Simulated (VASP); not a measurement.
# MoS2 (R3m) in VASP: single point with PBE

Aim: the single point of MoS2 with PBE.

All numbers are computed with VASP 6.6.1; they aren't measurements. Logs are shortened: lines on timing, memory, paths and dates and some standing lists are left out, and cuts for length are marked.

## Step 1: The cell of the first run

The structure is trigonal, space group R3m (No. 160). The conventional cell has a = 3.187 Å, b = 3.187 Å, c = 20.726 Å, α = 90.00°, β = 90.00°, γ = 120.00°. Mo (site symmetry 3m) has 6 S at 2.41 Å and 6 Mo at 3.19 Å within 3.2 Å. S (site symmetry 3m) has 3 Mo at 2.41 Å and 7 S at 3.12 to 3.19 Å within 3.2 Å. Within 3.2 Å of S (site symmetry 3m) lie 3 Mo at 2.41 Å and 7 S at 3.12 to 3.19 Å.

## Step 2: Single point, PBE

Input file INCAR:

```
SYSTEM = MoS2
ALGO = Normal
EDIFF = 1E-6
ENCUT = 500
GGA = PE
GGA_COMPAT = .False.
ISIF = 2
ISMEAR = 0
LASPH = .True.
LCHARG = .True.
LELF = .True.
LREAL = .False.
LVHAR = .True.
LWAVE = .False.
NBANDS = 20
NELM = 120
PREC = Accurate
SIGMA = 0.1
```

Input file KPOINTS:

```
k-points
0
Gamma
  6 6 6
  0 0 0
```

Input file POSCAR:

```
MoS2
1.0
    1.5932612196      0.9198697940      6.9087286248
   -1.5932612196      0.9198697940      6.9087286248
    0.0000000000     -1.8397395880      6.9087286248
Mo S
1 2
Direct
   -0.0000092928     -0.0000092928     -0.0000092928
    0.7420195558      0.7420195558      0.7420195558
    0.5912897370      0.5912897370      0.5912897370
```

Potentials or basis: VASP PAW PBE potentials, release 64 (Mo_sv, S).

Started as:

```bash
$ cat potpaw_PBE.64/Mo_sv/POTCAR potpaw_PBE.64/S/POTCAR > POTCAR
$ mpirun -np 1 vasp_std > vasp.out
```

OUTCAR:

```text
SYSTEM = MoS2
   EDIFF = 1E-6
   ENCUT = 500
   GGA = PE
   ISIF = 2
   ISMEAR = 0
   LASPH = .True.
   LREAL = .False.
   NELM = 120
   PREC = Accurate

 ion  position               nearest neighbor table
   1  1.000  1.000  1.000-   2 2.41   2 2.41   2 2.41   3 2.41   3 2.41   3 2.41
   2  0.742  0.742  0.742-   1 2.41   1 2.41   1 2.41
   3  0.591  0.591  0.591-   1 2.41   1 2.41   1 2.41

  LATTYP: Found a trigonal (rhomboedric) cell.
 ALAT       =     7.1494876014
 COS(alpha) =     0.9006760159

  Lattice vectors:

 A1 = (   1.5932612196,   0.9198697940,   6.9087286248)
 A2 = (  -1.5932612196,   0.9198697940,   6.9087286248)
 A3 = (   0.0000000000,  -1.8397395880,   6.9087286248)

Analysis of symmetry for initial positions (statically):
=====================================================================
 Subroutine PRICEL returns:
 Original cell was already a primitive cell.

 Routine SETGRP: Setting up the symmetry group for a
 trigonal (rhombohedral) supercell.

 Subroutine GETGRP returns: Found  6 space group operations
 (whereof  6 operations were pure point group operations)
 out of a pool of 12 trial point group operations.

The static configuration has the point symmetry C_3v.

Analysis of symmetry for dynamics (positions and initial velocities):
=====================================================================
 Subroutine PRICEL returns:
 Original cell was already a primitive cell.

 Routine SETGRP: Setting up the symmetry group for a
 trigonal (rhombohedral) supercell.

 Subroutine GETGRP returns: Found  6 space group operations
 (whereof  6 operations were pure point group operations)
 out of a pool of 12 trial point group operations.

The dynamic configuration has the point symmetry C_3v.

 Subroutine INISYM returns: Found  6 space group operations
 (whereof  6 operations are pure point group operations),
 and found     1 'primitive' translations

----------------------------------------------------------------------------------------

                                     Primitive cell

  volume of cell :      60.7523

  direct lattice vectors                    reciprocal lattice vectors
     1.593261220  0.919869794  6.908728625     0.313821735  0.181185063  0.048248144
    -1.593261220  0.919869794  6.908728625    -0.313821735  0.181185063  0.048248144
     0.000000000 -1.839739588  6.908728625     0.000000000 -0.362370126  0.048248144

  length of vectors
     7.149487601  7.149487601  7.149487601     0.365568040  0.365568040  0.365568040

  position of ions in fractional coordinates (direct lattice)
     0.999990707  0.999990707  0.999990707
     0.742019556  0.742019556  0.742019556
     0.591289737  0.591289737  0.591289737

  ion indices of the primitive-cell ions
   primitive index   ion index
                 1           1
                 2           2
                 3           3

----------------------------------------------------------------------------------------

 KPOINTS: k-points

Automatic generation of k-mesh.
 Grid dimensions read from file:
 generate k-points for:    6    6    6

 Generating k-lattice:

  Cartesian coordinates                     Fractional coordinates (reciprocal lattice)
     0.052303622  0.030197511  0.008041357     0.166666667 -0.000000000 -0.000000000
    -0.052303622  0.030197511  0.008041357    -0.000000000  0.166666667 -0.000000000
     0.000000000 -0.060395021  0.008041357    -0.000000000 -0.000000000  0.166666667

  Length of vectors
     0.060928007  0.060928007  0.060928007

  Shift w.r.t. Gamma in fractional coordinates (k-lattice)
     0.000000000  0.000000000  0.000000000

 Subroutine IBZKPT returns following result:
 ===========================================

 Found     32 irreducible k-points:

 Following reciprocal coordinates:
            Coordinates               Weight
  0.000000  0.000000  0.000000      1.000000
  0.166667 -0.000000  0.000000      6.000000
  0.333333 -0.000000  0.000000      6.000000
  0.500000  0.000000 -0.000000      3.000000
  0.166667  0.166667  0.000000      6.000000
  0.333333  0.166667 -0.000000     12.000000
[... 16 lines left out ...]
  0.500000  0.500000  0.166667      6.000000
 -0.333333  0.500000  0.166667     12.000000
 [... further k-points ...]
   k-points           NKPTS =     32   k-points in BZ     NKDIM =     32   number of bands    NBANDS=     20
   number of dos      NEDOS =    301   number of ions     NIONS =      3
   total plane-waves  NPLWV = 157464
   dimension x,y,z NGX =    54 NGY =   54 NGZ =   54
   dimension x,y,z NGXF=   108 NGYF=  108 NGZF=  108
   ions per type =               1   2
   NGX,Y,Z   is equivalent  to a cutoff of  12.56, 12.56, 12.56 a.u.
   NGXF,Y,Z  is equivalent  to a cutoff of  25.11, 25.11, 25.11 a.u.
 SYSTEM =  MoS2
   PREC   = accura    normal or accurate (medium, high low for compatibility)
   ISTART =      0    job   : 0-new  1-cont  2-samecut
   ICHARG =      2    charge: 1-file 2-atom 10-const
   ISPIN  =      1    spin polarized calculation?
   LNONCOLLINEAR =      F non collinear calculations
   LSORBIT =      F    spin-orbit coupling
   LASPH  =      T    aspherical Exc in radial PAW
   ENCUT  =  500.0 eV  36.75 Ry    6.06 a.u.  13.04 13.04 13.04*2*pi/ulx,y,z
   NELM   =    120;   NELMIN=  2; NELMDL= -5     # of ELM steps
   EDIFF  = 0.1E-05   stopping-criterion for ELM
   LREAL  =      F    real-space projection
   EDIFFG = 0.1E-04   stopping-criterion for IOM
   NSW    =      0    number of steps for IOM
   IBRION =     -1    ionic relax: 0-MD 1-quasi-New 2-CG
   NFREE  =      0    steps in history (QN), initial steepest desc. (CG)
   ISIF   =      2    stress and relaxation
   ISYM   =      2    0-nonsym 1-usesym 2-fastsym
   POTIM  = 0.5000    time-step for ionic-motion
   TEBEG  =    0.0;   TEEND  =   0.0 temperature during run
   PSTRESS=    0.0 pullay stress
   NELECT =      26.0000    total number of electrons
   NUPDOWN=      -1.0000    fix difference up-down
   EMIN   =  10.00;   EMAX   =-10.00  energy-range for DOS
   EFERMI =   0.00;   METHOD = LEGACY
   ISMEAR =     0;   SIGMA  =   0.10  broadening in eV -4-tet -1-fermi 0-gaus
   EFERMI_NEDOS =   21; number of points for ismear=-14 and -15
   IALGO  =     38    algorithm
   IMIX   =      4    mixing-type and parameters
     AMIX     =   0.40;   BMIX     =  1.00
     AMIX_MAG =   1.60;   BMIX_MAG =  1.00
  volume/ion in A,a.u.               =      20.25       136.66
  Fermi-wavevector in a.u.,A,eV,Ry     =   1.233706  2.331366 20.708485  1.522031
  Thomas-Fermi vector in A             =   2.368426
   LORBIT       =      0    0 simple, 1 ext, 2 COOP (PROOUT), +10 PAW based schemes
   GGA     = PE    functional components
   LHFCALC =     F    Hartree Fock is set to
   AEXX    =    0.0000 exact exchange contribution
   IVDW    =     0    specifies the selected vdW correction
   LEPSILON=     F    determine dielectric tensor
   LRPA    =     F    only Hartree local field effects (RPA)
 non-spin polarized calculation
 Gauss-broadening in eV      SIGMA  =   0.10
  energy-cutoff  :      500.00
  volume of cell :       60.75
 maximum number of plane-waves:      1555
 NGX is ok and might be reduce to    54

 number of electron      26.0000000 magnetization

 Free energy of the ion-electron system (eV)
  ---------------------------------------------------
  ext. energy  EPLUGINS =         0.00000000
  ---------------------------------------------------
  free energy    TOTEN  =       -21.85339006 eV

  energy without entropy =      -21.85339006  energy(sigma->0) =      -21.85339006

 E-fermi :   6.1258     XC(G=0):  -9.9331

 val. band max:        5.6673753051   @ k =   0.5000   0.5000   0.5000
 cond. band min:       6.9822966932   @ k =  -0.1667   0.5000   0.1667
 fundamental gap:      1.3149213881
 Fermi energy:         6.1258458212

 k-point     1 :       0.0000    0.0000    0.0000
  band No.  band energies     occupation
      1     -55.5440      2.00000
      2     -29.6832      2.00000
      3     -29.4795      2.00000
      4     -29.4795      2.00000
      5      -8.7657      2.00000
      6      -7.3893      2.00000
[... 12 lines left out ...]
     19      12.9372      0.00000
     20      14.3038      0.00000

 k-point     2 :       0.1667   -0.0000    0.0000
  band No.  band energies     occupation
      1     -55.5348      2.00000
      2     -29.6650      2.00000
      3     -29.5729      2.00000
      4     -29.5009      2.00000
      5      -8.3721      2.00000
      6      -7.2371      2.00000
[... 12 lines left out ...]
     19      13.7476      0.00000
     20      15.2764      0.00000

 k-point     3 :       0.3333   -0.0000    0.0000
  band No.  band energies     occupation
      1     -55.5164      2.00000
      2     -29.7555      2.00000
      3     -29.6282      2.00000
      4     -29.5433      2.00000
      5      -7.4563      2.00000
      6      -6.8896      2.00000
[... 12 lines left out ...]
     19      13.1470      0.00000
     20      13.7996      0.00000

 k-point     4 :       0.5000    0.0000   -0.0000
  band No.  band energies     occupation
      1     -55.5072      2.00000
      2     -29.8449      2.00000
      3     -29.6098      2.00000
      4     -29.5643      2.00000
      5      -6.8910      2.00000
      6      -6.6868      2.00000
[... 12 lines left out ...]
     19      13.0497      0.00000
     20      13.3688      0.00000

 k-point     5 :       0.1667    0.1667    0.0000
  band No.  band energies     occupation
      1     -55.5348      2.00000
      2     -29.6650      2.00000
      3     -29.5729      2.00000
      4     -29.5009      2.00000
      5      -8.3674      2.00000
      6      -7.2447      2.00000
[... 12 lines left out ...]
     19      13.7429      0.00000
     20      15.2286      0.00000
[... 353 lines left out ...]
      6      -6.6904      2.00000
[... 12 lines left out ...]
     19      14.1414      0.00000
     20      14.5886      0.00000

 k-point    22 :      -0.1667    0.3333    0.1667
  band No.  band energies     occupation
      1     -55.5072      2.00000
      2     -29.7994      2.00000
      3     -29.6117      2.00000
      4     -29.6098      2.00000
      5      -6.9100      2.00000
      6      -6.6733      2.00000
[... 12 lines left out ...]
     19      14.0139      0.00000
     20      14.5008      0.00000

 k-point    23 :       0.5000    0.5000    0.1667
  band No.  band energies     occupation
      1     -55.5165      2.00000
      2     -29.7555      2.00000
      3     -29.6282      2.00000
      4     -29.5433      2.00000
      5      -7.4214      2.00000
      6      -6.9339      2.00000
[... 12 lines left out ...]
     19      13.3216      0.00000
     20      14.2696      0.00000

 k-point    24 :      -0.3333    0.5000    0.1667
  band No.  band energies     occupation
      1     -55.5072      2.00000
      2     -29.7994      2.00000
      3     -29.6117      2.00000
      4     -29.6098      2.00000
      5      -6.8889      2.00000
      6      -6.6967      2.00000
[... 12 lines left out ...]
     19      13.9774      0.00000
     20      14.4865      0.00000

 [... further k-points ...]

------------------------ aborting loop because EDIFF is reached ----------------------------------------

  FORCE on cell =-STRESS in cart. coord.  units (eV):
  Direction    XX          YY          ZZ          XY          YZ          ZX
  --------------------------------------------------------------------------------------
  -------------------------------------------------------------------------------------
  Total       -0.0519579     -0.0519579      0.0225245      0.0000000      0.0000000      0.0000000
  in kB       -1.3702482     -1.3702482      0.5940223      0.0000000      0.0000000      0.0000000
  external PRESSURE =      -0.7154914 kB  Pullay stress =       0.0000000 kB

 VOLUME and BASIS-vectors are now :
 -----------------------------------------------------------------------------
  energy-cutoff  :      500.00
  volume of cell :       60.75
      direct lattice vectors                 reciprocal lattice vectors
     1.593261220  0.919869794  6.908728625     0.313821735  0.181185063  0.048248144
    -1.593261220  0.919869794  6.908728625    -0.313821735  0.181185063  0.048248144
     0.000000000 -1.839739588  6.908728625     0.000000000 -0.362370126  0.048248144

 POSITION                                       TOTAL-FORCE (eV/Angst)
 -----------------------------------------------------------------------------------
      0.00000      0.00000     20.72599         0.000000     -0.000000     -0.000359
      0.00000      0.00000     15.37924         0.000000      0.000000     -0.016752
      0.00000      0.00000     12.25518         0.000000      0.000000      0.017111
 -----------------------------------------------------------------------------------
    total drift:                                0.000000      0.000000      0.000041

  FREE ENERGIE OF THE ION-ELECTRON SYSTEM (eV)
  ---------------------------------------------------
  free  energy   TOTEN  =       -21.8533900554 eV

  energy  without entropy=      -21.8533900554  energy(sigma->0) =      -21.85339006
```

Run time: 4.1 min. Hardware: 1 thread of Intel Xeon 8481C, shared host; peak memory 0.39 GiB.

What came out:

```yaml
Free_energy: -21.8534 eV
Pressure: -0.1 GPa
Largest_force: 0.017 eV/Å
Band_gap_on_the_k_mesh: 1.31 eV (least direct gap 1.67 eV)
```

Forces on the atoms (eV/Å):
```
Mo   0.000  0.000  0.000
S    0.000  0.000 -0.017
S    0.000  0.000  0.017
```

Levels at points of the mesh, in eV from the valence-band top:
| k point | band 10 | band 11 | band 12 | band 13 | band 14 | band 15 | band 16 | band 17 |
| --- | --- | --- | --- | --- | --- | --- | --- | --- |
| (0.00, 0.00, 0.00) | -1.85 | -1.85 | -1.56 | -0.62 | 2.40 | 2.40 | 2.67 | 2.67 |
| (0.50, 0.00, 0.00) | -3.50 | -2.12 | -1.31 | -1.01 | 1.90 | 2.37 | 3.64 | 3.90 |
| (0.50, 0.50, 0.00) | -3.49 | -2.33 | -1.34 | -0.93 | 1.89 | 2.42 | 3.41 | 4.01 |
| (0.50, 0.50, 0.50) | -2.59 | -1.84 | -1.84 | 0.00 | 2.42 | 2.42 | 2.64 | 2.64 |

A k mesh can miss the band edges. PBE gaps usually lie below the measured ones, often by a third to a half.
